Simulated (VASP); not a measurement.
# CaMgF4 in VASP: a series of runs

CaMgF4 is run at these levels: r2SCAN+rVV10, PBEsol; tasks: single point, relaxation of cell and atoms.

Program: VASP 6.6.1. These are calculated values, not measurements. Logs are shortened: lines on timing, memory, paths and dates and some standing lists are left out, and cuts for length are marked.

**1. The cell of the first run**

It takes space group R-3m (No. 166, trigonal). Conventional cell: a = 3.698 Å, b = 3.698 Å, c = 17.539 Å, α = 90.00°, β = 90.00°, γ = 120.00°. Within 3.0 Å of Ca (site symmetry -3m) lie 8 F at 2.30 to 2.31 Å. Within 2.7 Å of Mg (site symmetry -3m) lie 8 F at 2.06 to 2.22 Å. F (site symmetry 3m) has 1 Mg at 2.06 Å and 3 Ca at 2.30 Å and 6 F at 2.58 to 2.74 Å within 2.8 Å. Within 2.9 Å of F (site symmetry 3m) lie 3 Mg at 2.22 Å and 1 Ca at 2.31 Å and 6 F at 2.46 to 2.58 Å.

**2. Single point, r2SCAN+rVV10**

Input file POSCAR:

```
CaMgF4
1.0
    1.8490125519      1.0675278960      5.8464648200
   -1.8490125519      1.0675278960      5.8464648200
    0.0000000000     -2.1350557877      5.8464648208
Ca Mg F
1 1 4
Direct
    0.0000000000      0.0000000000      0.0000000000
    0.5000000000      0.5000000000      0.5000000000
    0.6176021910      0.6176021910      0.6176021910
    0.8681137008      0.8681137008      0.8681137008
    0.1318862992      0.1318862992      0.1318862992
    0.3823978090      0.3823978090      0.3823978090
```

Input file INCAR.step1:

```
ALGO     = Normal         # electronic algorithm
EDIFF    = 1E-4           # SCF threshold, eV
ENCUT    = 520            # plane-wave cutoff, eV
GGA      = PE             # functional
ISMEAR   = -1             # smearing method
LASPH    = T              # aspherical terms in the spheres
LCHARG   = F              # write CHGCAR
LREAL    = F              # projectors in reciprocal space
LWAVE    = T              # write WAVECAR
NBANDS   = 29             # bands
NELM     = 60             # most SCF steps
PREC     = Accurate       # precision mode
SIGMA    = 0.03           # smearing width, eV
```

Input file INCAR.step2:

```
ALGO     = Normal         # electronic algorithm
BPARAM   = 11.95        
CPARAM   = 0.0093       
EDIFF    = 1E-7           # SCF threshold, eV
ENCUT    = 520            # plane-wave cutoff, eV
ISIF     = 2              # what is computed and relaxed
ISMEAR   = -1             # smearing method
ISTART   = 1            
IVDW_NL  = 2            
LASPH    = T              # aspherical terms in the spheres
LCHARG   = F              # write CHGCAR
LMIXTAU  = T            
LREAL    = F              # projectors in reciprocal space
LUSE_VDW = T            
LWAVE    = F              # write WAVECAR
METAGGA  = R2SCAN         # meta-GGA
NBANDS   = 29             # bands
NELM     = 60             # most SCF steps
PREC     = Accurate       # precision mode
SIGMA    = 0.03           # smearing width, eV
```

Input file KPOINTS:

```
k-points
0
Gamma
  10 10 10
```

Potentials or basis: VASP PAW PBE potentials, release 64 (Ca_sv, Mg, F).

On the command line:

```sh
$ cat potpaw_PBE.64/Ca_sv/POTCAR potpaw_PBE.64/Mg/POTCAR potpaw_PBE.64/F/POTCAR > POTCAR
$ cp INCAR.step1 INCAR
$ mpirun -np 1 vasp_std > vasp.out
$ cp INCAR.step2 INCAR
$ mpirun -np 1 vasp_std > vasp.out
```

OUTCAR:

```text
BPARAM = 11.95
   EDIFF = 1E-7
   ENCUT = 520
   ISIF = 2
   ISMEAR = -1
   ISTART = 1
   IVDW_NL = 2
   LASPH = T
   LREAL = F
   METAGGA = R2SCAN
   NELM = 60
   PREC = Accurate

 ion  position               nearest neighbor table
   1  0.000  0.000  0.000-   3 2.30   6 2.30   3 2.30   3 2.30   6 2.30   6 2.30   5 2.31   4 2.31

   2  0.500  0.500  0.500-   3 2.06   6 2.06   5 2.22   4 2.22   5 2.22   5 2.22   4 2.22   4 2.22

   3  0.618  0.618  0.618-   2 2.06   1 2.30   1 2.30   1 2.30
   4  0.868  0.868  0.868-   2 2.22   2 2.22   2 2.22   1 2.31
   5  0.132  0.132  0.132-   2 2.22   2 2.22   2 2.22   1 2.31
   6  0.382  0.382  0.382-   2 2.06   1 2.30   1 2.30   1 2.30

  LATTYP: Found a trigonal (rhomboedric) cell.
 ALAT       =     6.2241155289
 COS(alpha) =     0.8234960520

  Lattice vectors:

 A1 = (   1.8490125519,   1.0675278960,   5.8464648200)
 A2 = (  -1.8490125519,   1.0675278960,   5.8464648200)
 A3 = (   0.0000000000,  -2.1350557877,   5.8464648208)

Analysis of symmetry for initial positions (statically):
=====================================================================
 Subroutine PRICEL returns:
 Original cell was already a primitive cell.

 Routine SETGRP: Setting up the symmetry group for a
 trigonal (rhombohedral) supercell.

 Subroutine GETGRP returns: Found 12 space group operations
 (whereof 12 operations were pure point group operations)
 out of a pool of 12 trial point group operations.

The static configuration has the point symmetry D_3d.

Analysis of symmetry for dynamics (positions and initial velocities):
=====================================================================
 Subroutine PRICEL returns:
 Original cell was already a primitive cell.

 Routine SETGRP: Setting up the symmetry group for a
 trigonal (rhombohedral) supercell.

 Subroutine GETGRP returns: Found 12 space group operations
 (whereof 12 operations were pure point group operations)
 out of a pool of 12 trial point group operations.

The dynamic configuration has the point symmetry D_3d.

 Subroutine INISYM returns: Found 12 space group operations
 (whereof 12 operations are pure point group operations),
 and found     1 'primitive' translations

----------------------------------------------------------------------------------------

[... 101 lines left out ...]
   LREAL  =      F    real-space projection
   EDIFFG = 0.1E-05   stopping-criterion for IOM
   NSW    =      0    number of steps for IOM
   IBRION =     -1    ionic relax: 0-MD 1-quasi-New 2-CG
   NFREE  =      0    steps in history (QN), initial steepest desc. (CG)
   ISIF   =      2    stress and relaxation
   ISYM   =      2    0-nonsym 1-usesym 2-fastsym
   POTIM  = 0.5000    time-step for ionic-motion
   TEBEG  =    0.0;   TEEND  =   0.0 temperature during run
   PSTRESS=    0.0 pullay stress
   NELECT =      40.0000    total number of electrons
   NUPDOWN=      -1.0000    fix difference up-down
   EMIN   =  10.00;   EMAX   =-10.00  energy-range for DOS
   EFERMI =   0.00;   METHOD = LEGACY
   ISMEAR =    -1;   SIGMA  =   0.03  broadening in eV -4-tet -1-fermi 0-gaus
   EFERMI_NEDOS =   21; number of points for ismear=-14 and -15
   IALGO  =     38    algorithm
   IMIX   =      4    mixing-type and parameters
     AMIX     =   0.40;   BMIX     =  1.00
     AMIX_MAG =   1.60;   BMIX_MAG =  1.00
  volume/ion in A,a.u.               =      11.54        77.88
  Fermi-wavevector in a.u.,A,eV,Ry     =   1.363453  2.576553 25.293297  1.859005
  Thomas-Fermi vector in A             =   2.489855
   LORBIT       =      0    0 simple, 1 ext, 2 COOP (PROOUT), +10 PAW based schemes
   METAGGA = R2SCAN    functional components
   LHFCALC =     F    Hartree Fock is set to
   AEXX    =    0.0000 exact exchange contribution
   IVDW_NL    =     2    kernel type
   BPARAM     =11.9500
   IVDW    =     0    specifies the selected vdW correction
   LEPSILON=     F    determine dielectric tensor
   LRPA    =     F    only Hartree local field effects (RPA)
 non-spin polarized calculation
  energy-cutoff  :      520.00
  volume of cell :       69.24
 maximum number of plane-waves:      1890
 NGX is ok and might be reduce to    48
   NGX = 23   NGY = 23   NGZ = 23

 number of electron      39.9999988 magnetization

 Free energy of the ion-electron system (eV)
  ---------------------------------------------------
  ext. energy  EPLUGINS =         0.00000000
  ---------------------------------------------------
  free energy    TOTEN  =       -45.78924093 eV

  energy without entropy =      -45.78924093  energy(sigma->0) =      -45.78924093

 E-fermi :   0.0092     XC(G=0): -10.6711

 val. band max:       -0.6403487841   @ k =   0.5000   0.5000   0.0000
 cond. band min:       6.6190217542   @ k =   0.0000   0.0000   0.0000
 fundamental gap:      7.2593705383
 Fermi energy:         0.0091930314

 k-point     1 :       0.0000    0.0000    0.0000
  band No.  band energies     occupation
      1     -38.2092      2.00000
      2     -22.8206      2.00000
      3     -22.6289      2.00000
      4     -21.9522      2.00000
      5     -21.1237      2.00000
      6     -18.3356      2.00000
[... 757 lines left out ...]
     28      12.8290      0.00000
     29      14.5143      0.00000

 [... further k-points ...]

------------------------ aborting loop because EDIFF is reached ----------------------------------------

  FORCE on cell =-STRESS in cart. coord.  units (eV):
  Direction    XX          YY          ZZ          XY          YZ          ZX
  --------------------------------------------------------------------------------------
  -------------------------------------------------------------------------------------
  Total       -0.0131880     -0.0131880     -0.0133275      0.0000000      0.0000000      0.0000000
  in kB       -0.3051589     -0.3051589     -0.3083865      0.0000000      0.0000000      0.0000000
  external PRESSURE =      -0.3062348 kB  Pullay stress =       0.0000000 kB

 VOLUME and BASIS-vectors are now :
 -----------------------------------------------------------------------------
  energy-cutoff  :      520.00
  volume of cell :       69.24
      direct lattice vectors                 reciprocal lattice vectors
     1.849012552  1.067527896  5.846464820     0.270414606  0.156123945  0.057014511
    -1.849012552  1.067527896  5.846464820    -0.270414606  0.156123945  0.057014511
     0.000000000 -2.135055788  5.846464821     0.000000000 -0.312247891  0.057014511

 POSITION                                       TOTAL-FORCE (eV/Angst)
 -----------------------------------------------------------------------------------
      0.00000      0.00000      0.00000        -0.000000      0.000000      0.000000
      0.00000      0.00000      8.76970         0.000000      0.000000      0.000000
      0.00000      0.00000     10.83237        -0.000000     -0.000000     -0.087672
      0.00000      0.00000     15.22619        -0.000000     -0.000000     -0.064932
      0.00000      0.00000      2.31321        -0.000000      0.000000      0.064932
      0.00000      0.00000      6.70703        -0.000000      0.000000      0.087672
 -----------------------------------------------------------------------------------
    total drift:                                0.000000     -0.000000     -0.000000

  FREE ENERGIE OF THE ION-ELECTRON SYSTEM (eV)
  ---------------------------------------------------
  free  energy   TOTEN  =       -45.7892409346 eV

  energy  without entropy=      -45.7892409346  energy(sigma->0) =      -45.78924093
```

OSZICAR.step1:

```text
N       E                     dE             d eps       ncg     rms          rms(c)
DAV:   1     0.342265720412E+03    0.34227E+03   -0.22326E+04  6728   0.138E+03
DAV:   2    -0.148306216058E+02   -0.35710E+03   -0.34700E+03  8138   0.364E+02
DAV:   3    -0.343941820470E+02   -0.19564E+02   -0.19490E+02  7793   0.910E+01
DAV:   4    -0.350835970228E+02   -0.68941E+00   -0.68824E+00 11677   0.126E+01
DAV:   5    -0.350867758145E+02   -0.31788E-02   -0.31787E-02  7715   0.937E-01    0.106E+01
DAV:   6    -0.323688235445E+02    0.27180E+01   -0.10205E+01  7443   0.193E+01    0.363E+00
DAV:   7    -0.323366066462E+02    0.32217E-01   -0.24603E-01  8135   0.361E+00    0.217E+00
DAV:   8    -0.323450600070E+02   -0.84534E-02   -0.10212E-01  7835   0.292E+00    0.259E-01
DAV:   9    -0.323481817375E+02   -0.31217E-02   -0.12353E-02  7881   0.793E-01    0.134E-01
DAV:  10    -0.323490036290E+02   -0.82189E-03   -0.82727E-04  7595   0.261E-01    0.519E-02
DAV:  11    -0.323493973684E+02   -0.39374E-03   -0.26855E-04  6252   0.105E-01    0.246E-02
DAV:  12    -0.323494470172E+02   -0.49649E-04   -0.10789E-04  5798   0.992E-02
   1 F= -.32349447E+02 E0= -.32349447E+02  d E =-.647970E-11
```

Wall time 43 min (1 thread of Intel Xeon Platinum 8259CL at 2.50GHz (Skylake/Cascade Lake), shared host); peak memory 0.89 GiB.

What came out:

```yaml
Free_energy: -45.7892 eV
Pressure: 0.0 GPa
Largest_force: 0.088 eV/Å
Band_gap_on_the_k_mesh: 7.26 eV (least direct gap 7.79 eV)
```

Forces on the atoms (eV/Å):
```
Ca   0.000  0.000  0.000
Mg   0.000  0.000  0.000
F    0.000  0.000 -0.088
F    0.000  0.000 -0.065
F    0.000  0.000  0.065
F    0.000  0.000  0.088
```

Caveat: the PAW data sets were made with another functional, which shifts forces and pressure a little.

**3. Single point, PBEsol**

This run uses another cell than the first one, of 11.65 Å³/atom.

Input file INCAR:

```
SYSTEM = CaMgF4
PREC = Accurate ; ENCUT = 520
EDIFF = 1E-7 ; ISMEAR = -1
SIGMA = 0.03 ; LREAL = .False.
LASPH = .True. ; NELM = 60
ALGO = Normal ; ISIF = 2
LWAVE = .False. ; LCHARG = .True.
GGA = PS ; LELF = .True.
LVHAR = .True. ; NBANDS = 29
```

Input file KPOINTS:

```
regular mesh
0
Gamma
  6 6 6
  0 0 0
```

Input file POSCAR:

```
CaMgF4
1.0
    1.8535039706      1.0701210179      5.8722913590
   -1.8535039706      1.0701210179      5.8722913590
    0.0000000000     -2.1402420313      5.8722913598
Ca Mg F
1 1 4
Direct
    0.0000000000      0.0000000000      0.0000000000
    0.5000000000      0.5000000000      0.5000000000
    0.6180687508      0.6180687508      0.6180687508
    0.8686224664      0.8686224664      0.8686224664
    0.1313775336      0.1313775336      0.1313775336
    0.3819312492      0.3819312492      0.3819312492
```

Potentials or basis: VASP PAW PBE potentials, release 64 (Ca_sv, Mg, F).

On the command line:

```sh
$ cat potpaw_PBE.64/Ca_sv/POTCAR potpaw_PBE.64/Mg/POTCAR potpaw_PBE.64/F/POTCAR > POTCAR
$ mpirun -np 1 vasp_std > vasp.out
```

Run time: 6.5 min. Hardware: 1 thread of Oxide Virtual Turin-like, shared host; peak memory 0.32 GiB.

It converged, with:

* Free energy: -33.5832 eV
* Pressure: -0.2 GPa
* Largest force: 0.054 eV/Å
* Band gap on the k mesh: 6.40 eV (least direct gap 6.91 eV)

Forces in eV/Å, atoms in the order of the input:
```
Ca   0.000  0.000  0.000
Mg   0.000  0.000  0.000
F    0.000  0.000 -0.054
F    0.000  0.000 -0.041
F    0.000  0.000  0.041
F    0.000  0.000  0.054
```

Levels at points of the mesh, in eV from the valence-band top:
| k point | band 17 | band 18 | band 19 | band 20 | band 21 | band 22 | band 23 | band 24 |
| --- | --- | --- | --- | --- | --- | --- | --- | --- |
| (0.00, 0.00, 0.00) | -1.74 | -0.59 | -0.52 | -0.52 | 6.40 | 8.89 | 8.89 | 10.13 |
| (0.50, 0.00, 0.00) | -1.11 | -0.44 | -0.31 | -0.27 | 8.05 | 9.56 | 9.64 | 10.04 |
| (0.50, 0.50, 0.00) | -1.52 | -0.54 | -0.25 | 0.00 | 7.95 | 9.53 | 9.63 | 10.47 |
| (0.50, 0.50, 0.50) | -1.31 | -1.15 | -0.68 | -0.68 | 7.82 | 8.13 | 8.88 | 8.88 |

Caveat: the PAW data sets were made with another functional, which shifts forces and pressure a little.

**4. Single point, r2SCAN+rVV10**

Input file POSCAR:

```
CaMgF4
1.0
    1.8490125519      1.0675278960      5.8464648200
   -1.8490125519      1.0675278960      5.8464648200
    0.0000000000     -2.1350557877      5.8464648208
Ca Mg F
1 1 4
Direct
    0.0000000000      0.0000000000      0.0000000000
    0.5000000000      0.5000000000      0.5000000000
    0.6176021910      0.6176021910      0.6176021910
    0.8681137008      0.8681137008      0.8681137008
    0.1318862992      0.1318862992      0.1318862992
    0.3823978090      0.3823978090      0.3823978090
```

Input file INCAR.step1:

```
PREC = Accurate
ENCUT = 520
ISMEAR = -1
SIGMA = 0.03
LREAL = False
LASPH = True
NELM = 100
NBANDS = 29
GGA = PE
ALGO = Normal
EDIFF = 1E-4
LWAVE = True
LCHARG = False
```

Input file INCAR.step2:

```
PREC = Accurate
ENCUT = 520
EDIFF = 1E-6
ISMEAR = -1
SIGMA = 0.03
LREAL = False
LASPH = True
NELM = 100
ALGO = Normal
ISIF = 2
LWAVE = False
LCHARG = False
METAGGA = R2SCAN
LMIXTAU = True
LUSE_VDW = True
IVDW_NL = 2
BPARAM = 11.95
CPARAM = 0.0093
NBANDS = 29
ISTART = 1
```

Input file KPOINTS:

```
Automatic mesh
0
Gamma
  8 8 8
```

On the command line:

```sh
$ cat potpaw_PBE.64/Ca_sv/POTCAR potpaw_PBE.64/Mg/POTCAR potpaw_PBE.64/F/POTCAR > POTCAR
$ cp INCAR.step1 INCAR
$ mpirun -np 1 vasp_std > vasp.out
$ cp INCAR.step2 INCAR
$ mpirun -np 1 vasp_std > vasp.out
```

It took 51 min on 1 thread of Oxide Virtual Turin-like, shared host; peak memory 0.78 GiB.

The run converged. Its results:

* Free energy: -45.7892 eV
* Pressure: 0.0 GPa
* Largest force: 0.088 eV/Å
* Band gap on the k mesh: 7.26 eV (least direct gap 7.79 eV)

Forces on the atoms (eV/Å):
```
Ca   0.000  0.000  0.000
Mg   0.000  0.000  0.000
F    0.000  0.000 -0.088
F    0.000  0.000 -0.065
F    0.000  0.000  0.065
F    0.000  0.000  0.088
```

Levels at points of the mesh, in eV from the valence-band top:
```tsv
k point	band 17	band 18	band 19	band 20	band 21	band 22	band 23	band 24
(0.00, 0.00, 0.00)	-1.74	-0.63	-0.53	-0.53	7.26	9.68	9.68	11.03
(0.50, 0.00, 0.00)	-1.21	-0.45	-0.31	-0.25	8.69	10.35	10.54	10.96
(0.50, 0.50, 0.00)	-1.57	-0.56	-0.25	0.00	8.60	10.32	10.55	11.19
(0.50, 0.50, 0.50)	-1.39	-1.17	-0.67	-0.67	8.77	8.88	9.66	9.66
```

Caveat: the PAW data sets were made with another functional, which shifts forces and pressure a little.

**5. Single point, PBEsol**

This run uses another cell than the first one, of 11.65 Å³/atom.

Input file INCAR:

```
SYSTEM = CaMgF4
  PREC = Accurate
  ENCUT = 520
  EDIFF = 1E-6
  ISMEAR = -1
  SIGMA = 0.05
  LREAL = .FALSE.
  LASPH = .TRUE.
  NELM = 100
  ALGO = Normal
  ISIF = 2
  LWAVE = .FALSE.
  LCHARG = .TRUE.
  GGA = PS
  LELF = .TRUE.
  LVHAR = .TRUE.
  NBANDS = 29
```

Input file KPOINTS:

```
Automatic mesh
0
G
  6 6 6
  0 0 0
```

Input file POSCAR:

```
CaMgF4
1.0
    1.8519526522      1.0714807645      5.8713433969
   -1.8553148505      1.0679922337      5.8730477087
   -0.0046964235     -2.1402541191      5.8723200990
Ca Mg F
1 1 4
Direct
   -0.0147551144      0.0189080507      0.0087378058
    0.4852568339      0.5188877836      0.5087460487
    0.6028942283      0.6373565037      0.6268509403
    0.8536147527      0.8877633282      0.8773906147
    0.1168774251      0.1500533928      0.1400833788
    0.3675973569      0.4004590697      0.3906226961
```

On the command line:

```sh
$ cat potpaw_PBE.64/Ca_sv/POTCAR potpaw_PBE.64/Mg/POTCAR potpaw_PBE.64/F/POTCAR > POTCAR
$ mpirun -np 1 vasp_std > vasp.out
```

Run time: 18 min. Hardware: 1 thread of Oxide Virtual Turin-like, shared host; peak memory 0.43 GiB.

It converged, with:

| Item | Value |
| --- | --- |
| Free energy | -33.5832 eV |
| Pressure | -0.1 GPa |
| Largest force | 0.055 eV/Å |
| Band gap on the k mesh | 6.40 eV (least direct gap 6.91 eV) |

Forces on the atoms (eV/Å):
```
Ca   0.000  0.000 -0.001
Mg   0.000  0.000  0.000
F    0.000  0.000 -0.054
F    0.000  0.000 -0.041
F    0.000  0.000  0.041
F    0.000  0.000  0.055
```

Levels at points of the mesh, in eV from the valence-band top:
| k point | band 16 | band 17 | band 18 | band 19 | band 20 | band 21 | band 22 | band 23 | band 24 | band 25 |
| --- | --- | --- | --- | --- | --- | --- | --- | --- | --- | --- |
| (0.00, 0.00, 0.00) | -1.74 | -1.74 | -0.59 | -0.52 | -0.51 | 6.40 | 8.89 | 8.90 | 10.13 | 10.71 |
| (0.50, 0.00, 0.00) | -1.38 | -1.12 | -0.44 | -0.32 | -0.27 | 8.05 | 9.56 | 9.63 | 10.04 | 10.53 |
| (0.00, 0.50, 0.00) | -1.38 | -1.11 | -0.45 | -0.31 | -0.28 | 8.05 | 9.56 | 9.64 | 10.04 | 10.53 |
| (0.50, 0.50, 0.00) | -1.52 | -1.52 | -0.54 | -0.25 | 0.00 | 7.95 | 9.53 | 9.63 | 10.47 | 10.52 |
| (0.00, 0.00, 0.50) | -1.38 | -1.11 | -0.44 | -0.31 | -0.28 | 8.05 | 9.56 | 9.64 | 10.04 | 10.53 |
| (0.50, 0.00, 0.50) | -1.52 | -1.52 | -0.55 | -0.25 | 0.00 | 7.95 | 9.53 | 9.63 | 10.47 | 10.52 |
| (0.00, 0.50, 0.50) | -1.52 | -1.52 | -0.54 | -0.26 | 0.00 | 7.95 | 9.54 | 9.63 | 10.46 | 10.51 |
| (0.50, 0.50, 0.50) | -1.31 | -1.31 | -1.15 | -0.69 | -0.68 | 7.82 | 8.13 | 8.87 | 8.88 | 10.83 |

Caveat: the PAW data sets were made with another functional, which shifts forces and pressure a little. A k mesh can miss the band edges.

(Part 1 of 2 ends here.)
